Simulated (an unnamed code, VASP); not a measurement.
Two plane-wave programs on Al3B2W

INCAR

```
PREC = Accurate ; ENCUT = 500
EDIFF = 1E-6 ; ISMEAR = 0
SIGMA = 0.1 ; LREAL = F
LASPH = T ; NELM = 120
ALGO = Normal ; ISIF = 2
LWAVE = F ; LCHARG = T
GGA = PE ; LELF = T
LVHAR = T ; NBANDS = 24
GGA_COMPAT = F
```

KPOINTS

```
Automatic mesh
0
Gamma
  6 6 4
```

POSCAR

```
Al3B2W
1.0
    4.6260909436     -1.6240234896      0.0000000000
    4.6260909436      1.6240234896      0.0000000000
   -3.9615917103      0.0000000000      4.8302706016
Al B W
3 2 1
Direct
    0.5817673607      0.5817673607      0.8474092530
    0.4239721367      0.4239721367      0.1553005074
    0.1792485240      0.1792485240      0.5895287015
    0.8817425710      0.8817425710      0.8427775483
    0.1098931028      0.1098931028      0.1512204629
    0.8233763648      0.8233763648      0.4137635270
```

Input for the unnamed code:

```yaml
crystal:
  lattice:
    - [4.6260909436, -1.6240234896, 0.0]
    - [4.6260909436, 1.6240234896, 0.0]
    - [-3.9615917103, 0.0, 4.8302706016]
  atoms:
    - { symbol: Al, position: [0.5817673607, 0.5817673607, 0.847409253] }
    - { symbol: Al, position: [0.4239721367, 0.4239721367, 0.1553005074] }
    - { symbol: Al, position: [0.179248524, 0.179248524, 0.5895287015] }
    - { symbol: B, position: [0.881742571, 0.881742571, 0.8427775483] }
    - { symbol: B, position: [0.1098931028, 0.1098931028, 0.1512204629] }
    - { symbol: W, position: [0.8233763648, 0.8233763648, 0.413763527] }
basis:
  ecutwfc: 420
kpoints:
  mp_grid: { grid: [6, 6, 4] }
hamiltonian:
  xc: pbe
scf:
  occupations: { method: gaussian, width: 0.1 }
  lower_state_search: "off"
output:
  forces: true
  stress: true
  eigenvalues: true
```

Change from the starting cell: species swapped into the Mo2As3P type (Cm, No. 8).

Alike in both runs: task single point; functional PBE; k mesh 6 × 6 × 4; occupations gaussian, width 0.1 eV; no spin polarisation.

|  | VASP | unnamed code |
| --- | --- | --- |
| version | VASP 6.6.1 | unnamed code |
| potentials or method | VASP PAW PBE potentials, release 64 (Al, B, W_sv) | scalar-relativistic, plane waves, PAW |
| plane-wave cutoff (eV) | 500 | 420 |
| valence electrons in the cell | 29 | 29 |

The unnamed code gave:

```
gap on the k mesh at the Fermi level (eV)                     : none
pressure (GPa)                                                : 0.1
traceless stress, the component that is largest in VASP (GPa) : 0.25
rms of the force components (eV/Å)                            : 0.026
```

**Question.** Which values does VASP return?

**Answer.** gap on the k mesh at the Fermi level (eV): none; pressure (GPa): 0.1; traceless stress, the component that is largest in VASP (GPa): 0.25; rms of the force components (eV/Å): 0.028.

Atom by atom the forces differ by 0.003 eV/Å (rms over components). A gap of «none» marks a metal or a gap that the smearing closes.

Spin-orbit coupling is off throughout.

Run times:

|  | unnamed code | VASP |
| --- | --- | --- |
| wall time | 6.5 s | not given |
| run on | 1 thread | 1 core |
| processor | Arm Neoverse V2 | Intel Xeon Platinum 8259CL (Skylake/Cascade Lake) |
| launch command | `dft run input.yaml --threads 1 --pin off --max-ram 2560MiB --backend cpu --events-out ev --progress --plain --runs-dir out` | `mpirun -np 1 vasp_std > vasp.out` |

Each run was timed once on a shared host, so it is rough. A run may also have computed things that aren't shown. The unnamed code was a development build. These times show the scale of the cost.
